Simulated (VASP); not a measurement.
# Al2Si (P4/mmm) in VASP: notebook, part 2 of 2

VASP 6.6.1. Earlier steps stand in the parts before.

**4. Relaxation of cell and atoms, PBE**

File INCAR:

```
ALGO = Normal
EDIFF = 1E-7
EDIFFG = -0.01
ENCUT = 500
GGA = PE
GGA_COMPAT = F
IBRION = 2
ISIF = 3
ISMEAR = 0
LASPH = T
LCHARG = F
LREAL = F
LWAVE = F
NELM = 120
NELMIN = 4
NSW = 100
PREC = Accurate
SIGMA = 0.1
```

File KPOINTS:

```
k-points
0
Gamma
  14 14 10
```

File POSCAR:

```
Al2Si
1.0
    3.2575323365      0.0000000000      0.0000000000
    0.0000000000      3.2575323365      0.0000000000
    0.0000000000      0.0000000000      5.3583018327
Al Si
2 1
Direct
    0.5000000000      0.5000000000      0.2560692651
    0.5000000000      0.5000000000      0.7439307349
    0.0000000000      0.0000000000      0.0000000000
```

Potentials or basis: VASP PAW PBE potentials, release 64 (Al, Si).

On the command line:

```console
$ cat potpaw_PBE.64/Al/POTCAR potpaw_PBE.64/Si/POTCAR > POTCAR
$ mpirun -np 1 vasp_std > vasp.out
```

OUTCAR:

```text
EDIFF = 1E-7
   EDIFFG = -0.01
   ENCUT = 500
   GGA = PE
   IBRION = 2
   ISIF = 3
   ISMEAR = 0
   LASPH = T
   LREAL = F
   NELM = 120
   NELMIN = 4
   NSW = 100
   PREC = Accurate

 ion  position               nearest neighbor table
   1  0.500  0.500  0.256-   2 2.61   3 2.68   3 2.68   3 2.68   3 2.68   2 2.74
   2  0.500  0.500  0.744-   1 2.61   3 2.68   3 2.68   3 2.68   3 2.68   1 2.74
   3  0.000  0.000  0.000-   1 2.68   2 2.68   1 2.68   2 2.68   1 2.68   2 2.68   1 2.68   2 2.68

  LATTYP: Found a simple tetragonal cell.
 ALAT       =     3.2575323365
 C/A-ratio  =     1.6448959762

  Lattice vectors:

 A1 = (   3.2575323365,   0.0000000000,   0.0000000000)
 A2 = (   0.0000000000,   3.2575323365,   0.0000000000)
 A3 = (   0.0000000000,   0.0000000000,   5.3583018327)

Analysis of symmetry for initial positions (statically):
=====================================================================
 Subroutine PRICEL returns:
 Original cell was already a primitive cell.

 Routine SETGRP: Setting up the symmetry group for a
 simple tetragonal supercell.

 Subroutine GETGRP returns: Found 16 space group operations
 (whereof 16 operations were pure point group operations)
 out of a pool of 16 trial point group operations.

The static configuration has the point symmetry D_4h.

Analysis of symmetry for dynamics (positions and initial velocities):
=====================================================================
 Subroutine PRICEL returns:
 Original cell was already a primitive cell.

 Routine SETGRP: Setting up the symmetry group for a
 simple tetragonal supercell.

 Subroutine GETGRP returns: Found 16 space group operations
 (whereof 16 operations were pure point group operations)
 out of a pool of 16 trial point group operations.

The dynamic configuration has the point symmetry D_4h.

 Subroutine INISYM returns: Found 16 space group operations
 (whereof 16 operations are pure point group operations),
 and found     1 'primitive' translations

----------------------------------------------------------------------------------------

                                     Primitive cell

  volume of cell :      56.8597

  direct lattice vectors                    reciprocal lattice vectors
     3.257532337  0.000000000  0.000000000     0.306980836  0.000000000  0.000000000
     0.000000000  3.257532337  0.000000000     0.000000000  0.306980836  0.000000000
     0.000000000  0.000000000  5.358301833     0.000000000  0.000000000  0.186626292

  length of vectors
     3.257532337  3.257532337  5.358301833     0.306980836  0.306980836  0.186626292

  position of ions in fractional coordinates (direct lattice)
     0.500000000  0.500000000  0.256069265
     0.500000000  0.500000000  0.743930735
     0.000000000  0.000000000  0.000000000

  ion indices of the primitive-cell ions
   primitive index   ion index
                 1           1
                 2           2
                 3           3

----------------------------------------------------------------------------------------

 KPOINTS: k-points

Automatic generation of k-mesh.
 Grid dimensions read from file:
 generate k-points for:   14   14   10

 Generating k-lattice:

[... 43 lines left out ...]
   k-points           NKPTS =    216   k-points in BZ     NKDIM =    216   number of bands    NBANDS=      9
   number of dos      NEDOS =    301   number of ions     NIONS =      3
   total plane-waves  NPLWV =  23040
   dimension x,y,z NGX =    24 NGY =   24 NGZ =   40
   dimension x,y,z NGXF=    48 NGYF=   48 NGZF=   80
   ions per type =               2   1
   NGX,Y,Z   is equivalent  to a cutoff of  12.25, 12.25, 12.41 a.u.
   NGXF,Y,Z  is equivalent  to a cutoff of  24.50, 24.50, 24.82 a.u.
 SYSTEM =  unknown system
   PREC   = accura    normal or accurate (medium, high low for compatibility)
   ISTART =      0    job   : 0-new  1-cont  2-samecut
   ICHARG =      2    charge: 1-file 2-atom 10-const
   ISPIN  =      1    spin polarized calculation?
   LNONCOLLINEAR =      F non collinear calculations
   LSORBIT =      F    spin-orbit coupling
   LASPH  =      T    aspherical Exc in radial PAW
   ENCUT  =  500.0 eV  36.75 Ry    6.06 a.u.   5.94  5.94  9.77*2*pi/ulx,y,z
   NELM   =    120;   NELMIN=  4; NELMDL= -5     # of ELM steps
   EDIFF  = 0.1E-06   stopping-criterion for ELM
   LREAL  =      F    real-space projection
   EDIFFG = -.1E-01   stopping-criterion for IOM
   NSW    =    100    number of steps for IOM
   IBRION =      2    ionic relax: 0-MD 1-quasi-New 2-CG
   NFREE  =      1    steps in history (QN), initial steepest desc. (CG)
   ISIF   =      3    stress and relaxation
   ISYM   =      2    0-nonsym 1-usesym 2-fastsym
   POTIM  = 0.5000    time-step for ionic-motion
   TEBEG  =    0.0;   TEEND  =   0.0 temperature during run
   PSTRESS=    0.0 pullay stress
   NELECT =      10.0000    total number of electrons
   NUPDOWN=      -1.0000    fix difference up-down
   EMIN   =  10.00;   EMAX   =-10.00  energy-range for DOS
   EFERMI =   0.00;   METHOD = LEGACY
   ISMEAR =     0;   SIGMA  =   0.10  broadening in eV -4-tet -1-fermi 0-gaus
   EFERMI_NEDOS =   21; number of points for ismear=-14 and -15
   IALGO  =     38    algorithm
   IMIX   =      4    mixing-type and parameters
     AMIX     =   0.40;   BMIX     =  1.00
     AMIX_MAG =   1.60;   BMIX_MAG =  1.00
  volume/ion in A,a.u.               =      18.95       127.90
  Fermi-wavevector in a.u.,A,eV,Ry     =   0.917220  1.733294 11.446467  0.841292
  Thomas-Fermi vector in A             =   2.042164
   LORBIT       =      0    0 simple, 1 ext, 2 COOP (PROOUT), +10 PAW based schemes
   GGA     = PE    functional components
   LHFCALC =     F    Hartree Fock is set to
   AEXX    =    0.0000 exact exchange contribution
   IVDW    =     0    specifies the selected vdW correction
   LEPSILON=     F    determine dielectric tensor
   LRPA    =     F    only Hartree local field effects (RPA)
 conjugate gradient relaxation of ions
 non-spin polarized calculation
 Gauss-broadening in eV      SIGMA  =   0.10
  energy-cutoff  :      500.00
  volume of cell :       56.86
 maximum number of plane-waves:      1480
 NGX is ok and might be reduce to    24

 number of electron      10.0000001 magnetization

 Free energy of the ion-electron system (eV)
  ---------------------------------------------------
  ext. energy  EPLUGINS =         0.00000000
  ---------------------------------------------------
  free energy    TOTEN  =       -12.12838784 eV

  energy without entropy =      -12.12353940  energy(sigma->0) =      -12.12596362

 E-fermi :   6.5461     XC(G=0):  -9.6415

 val. band max:        6.5447527098   @ k =   0.4286   0.4286   0.2000
 cond. band min:       6.5568284175   @ k =   0.1429   0.0714   0.4000
 fundamental gap:      0.0120757077
 Fermi energy:         6.5460512658

 k-point     1 :       0.0000    0.0000    0.0000
  band No.  band energies     occupation
      1      -5.1506      2.00000
      2       0.7892      2.00000
      3       1.6668      2.00000
      4       7.0527      0.00000
      5       7.0527      0.00000
      6       9.3487      0.00000
      7       9.5831      0.00000
      8      12.9390      0.00000
      9      12.9390      0.00000
[... 265 lines left out ...]
 k-point    24 :       0.3571    0.2143    0.0000
  band No.  band energies     occupation
      1      -2.8192      2.00000
      2       1.0140      2.00000
      3       3.0784      2.00000
      4       3.7156      2.00000
      5       4.9008      2.00000
      6       6.9671      0.00000
      7       8.0325      0.00000
      8       8.8275      0.00000
      9      10.5367      0.00000

 [... further k-points ...]

------------------------ aborting loop because EDIFF is reached ----------------------------------------

  FORCE on cell =-STRESS in cart. coord.  units (eV):
  Direction    XX          YY          ZZ          XY          YZ          ZX
  --------------------------------------------------------------------------------------
  -------------------------------------------------------------------------------------
  Total       -0.0122224     -0.0122224     -0.0016759      0.0000000      0.0000000      0.0000000
  in kB       -0.3444001     -0.3444001     -0.0472242      0.0000000      0.0000000      0.0000000
  external PRESSURE =      -0.2453414 kB  Pullay stress =       0.0000000 kB

 VOLUME and BASIS-vectors are now :
 -----------------------------------------------------------------------------
  energy-cutoff  :      500.00
  volume of cell :       56.86
      direct lattice vectors                 reciprocal lattice vectors
     3.257532337  0.000000000  0.000000000     0.306980836  0.000000000  0.000000000
     0.000000000  3.257532337  0.000000000     0.000000000  0.306980836  0.000000000
     0.000000000  0.000000000  5.358301833     0.000000000  0.000000000  0.186626292

 POSITION                                       TOTAL-FORCE (eV/Angst)
 -----------------------------------------------------------------------------------
      1.62877      1.62877      1.37210        -0.000000     -0.000000      0.004249
      1.62877      1.62877      3.98621         0.000000      0.000000     -0.004249
      0.00000      0.00000      0.00000         0.000000      0.000000      0.000000
 -----------------------------------------------------------------------------------
    total drift:                                0.000000     -0.000000      0.000000

  FREE ENERGIE OF THE ION-ELECTRON SYSTEM (eV)
  ---------------------------------------------------
  free  energy   TOTEN  =       -12.1283878386 eV

  energy  without entropy=      -12.1235393999  energy(sigma->0) =      -12.12596362

 reached required accuracy - stopping structural energy minimisation
```

CONTCAR:

```text
Al2Si
   1.00000000000000
     3.2575323365000002    0.0000000000000000    0.0000000000000000
     0.0000000000000000    3.2575323365000002    0.0000000000000000
     0.0000000000000000    0.0000000000000000    5.3583018326999996
  Al              Si
     2     1
Direct
     0.5000000000000000    0.5000000000000000    0.2560692651000025
     0.5000000000000000    0.5000000000000000    0.7439307348999975
     0.0000000000000000    0.0000000000000000    0.0000000000000000

  0.00000000E+00  0.00000000E+00  0.00000000E+00
  0.00000000E+00  0.00000000E+00  0.00000000E+00
  0.00000000E+00  0.00000000E+00  0.00000000E+00
```

Wall time 58 s (1 thread of Intel Xeon 8259CL, shared host); peak memory 0.24 GiB.

Results:

```
Free energy                  : -12.1284 eV
Pressure after relaxing      : 0.0 GPa
Largest force after relaxing : 0.004 eV/Å
Band gap on the k mesh       : zero (bands 5 and 6 overlap by 4.92 eV)
```

Forces in eV/Å, atoms in the order of the input:
```
Al   0.000  0.000  0.004
Al   0.000  0.000 -0.004
Si   0.000  0.000  0.000
```

Final structure:
```
Al Si
1.0
     3.25753    0.00000    0.00000
     0.00000    3.25753    0.00000
     0.00000    0.00000    5.35830
Al Si
2 1
Cartesian
  1.6288 1.6288 1.3721
  1.6288 1.6288 3.9862
  0.0000 0.0000 0.0000
```

Caveat: the relaxation stopped at its first step, so nothing moved.

**5. Relaxation of cell and atoms, PBE**

File INCAR:

```
PREC = Accurate ; ENCUT = 500
EDIFF = 1E-7 ; ISMEAR = -5
SIGMA = 0.1 ; LREAL = False
LASPH = True ; NELM = 120
ALGO = Normal ; ISIF = 3
LWAVE = False ; LCHARG = False
GGA = PE ; IBRION = 2
NSW = 100 ; EDIFFG = -0.005
GGA_COMPAT = False ; NELMIN = 4
```

File KPOINTS:

```
Automatic mesh
0
Gamma
  14 14 10
```

POSCAR is that of step 4.

On the command line:

```console
$ cat potpaw_PBE.64/Al/POTCAR potpaw_PBE.64/Si/POTCAR > POTCAR
$ mpirun -np 1 vasp_std > vasp.out
```

It took 2.4 min on 1 thread of Intel Xeon 8259CL, shared host; peak memory 0.25 GiB.

The run converged. Its results:

- Free energy: -12.1229 eV
- Relaxed volume: 18.96 Å³/atom
- Relaxed cell: a = 3.257 Å, b = 3.257 Å, c = 5.360 Å, α = 90.00°, β = 90.00°, γ = 90.00°
- Space group after relaxing (to 0.1 Å): P4/mmm (No. 123)
- Energy gained by relaxing: 0.1 meV/atom
- Ionic steps: 4
- Pressure after relaxing: 0.0 GPa
- Largest force after relaxing: 0.003 eV/Å
- Band gap on the k mesh: zero (bands 5 and 6 overlap by 4.90 eV)

Forces in eV/Å, atoms in the order of the input:
```
Al   0.000  0.000  0.003
Al   0.000  0.000 -0.003
Si   0.000  0.000  0.000
```

The path:
| step | energy change (eV) | largest force (eV/Å) | pressure (GPa) | volume (Å³) |
| --- | --- | --- | --- | --- |
| 1 | 0.0000 | 0.0393 | 0.06 | 56.86 |
| 2 | -0.0003 | 0.0073 | -0.05 | 56.92 |
| 3 | -0.0003 | 0.0070 | -0.05 | 56.92 |
| 4 | -0.0004 | 0.0031 | 0.00 | 56.88 |

Final structure:
```cif
data_structure
_symmetry_space_group_name_H-M 'P 1'
_symmetry_Int_Tables_number 1
_cell_length_a 3.2574
_cell_length_b 3.2574
_cell_length_c 5.3604
_cell_angle_alpha 90.000
_cell_angle_beta 90.000
_cell_angle_gamma 90.000
_cell_volume 56.88
loop_
_atom_site_label
_atom_site_type_symbol
_atom_site_fract_x
_atom_site_fract_y
_atom_site_fract_z
_atom_site_occupancy
Al1 Al 0.50000 0.50000 0.25651 1
Al2 Al 0.50000 0.50000 0.74349 1
Si1 Si 0.00000 0.00000 0.00000 1
```

Levels at points of the mesh, in eV from the Fermi level:
| k point | band 3 | band 4 | band 5 | band 6 | band 7 | band 8 |
| --- | --- | --- | --- | --- | --- | --- |
| (0.00, 0.00, 0.00) | -4.95 | 0.45 | 0.45 | 2.74 | 2.97 | 6.32 |
| (0.50, 0.00, 0.00) | -2.93 | -2.62 | -1.96 | -0.13 | 2.83 | 4.31 |
| (0.50, 0.50, 0.00) | -4.90 | -4.47 | -0.37 | -0.14 | 0.73 | 0.73 |
| (0.00, 0.00, 0.50) | -0.49 | 0.61 | 0.61 | 1.23 | 3.06 | 3.33 |
| (0.50, 0.00, 0.50) | -5.07 | -4.20 | 2.80 | 2.92 | 3.84 | 4.13 |
| (0.50, 0.50, 0.50) | -4.66 | -3.80 | -2.37 | -1.12 | -1.12 | -0.86 |

Caveat: tetrahedron occupations give inexact forces and stress in metals.

**6. The runs side by side**

```csv
task,cell,k mesh,smearing,gap on the mesh (eV),pressure (GPa),relaxed volume (Å³/atom)
single point,"a = 3.258, b = 3.258, c = 5.358 Å, 3 atoms, atomic positions A",14 × 14 × 8,gaussian 0.1 eV,none,0.0,-
relaxation of cell and atoms,"relaxed from a = 3.195, b = 3.195, c = 5.438 Å, 3 atoms, atomic positions B",14 × 14 × 8,gaussian 0.1 eV,none,-0.1,18.97
relaxation of cell and atoms,"relaxed from a = 3.258, b = 3.258, c = 5.358 Å, 3 atoms, atomic positions A",14 × 14 × 10,gaussian 0.1 eV,none,0.0,-
relaxation of cell and atoms,"relaxed from a = 3.258, b = 3.258, c = 5.358 Å, 3 atoms, atomic positions A",14 × 14 × 10,tetrahedron,none,0.0,18.96
```

Alike in all rows: level PBE; potentials or basis VASP PAW PBE potentials, release 64 (Al, Si); no spin polarisation; cutoff (eV) 500.

Caveats: the relaxation stopped at its first step, so nothing moved (at least some runs); tetrahedron occupations give inexact forces and stress in metals (at least some runs).

Absolute energies hang on the potentials; compare differences alone.
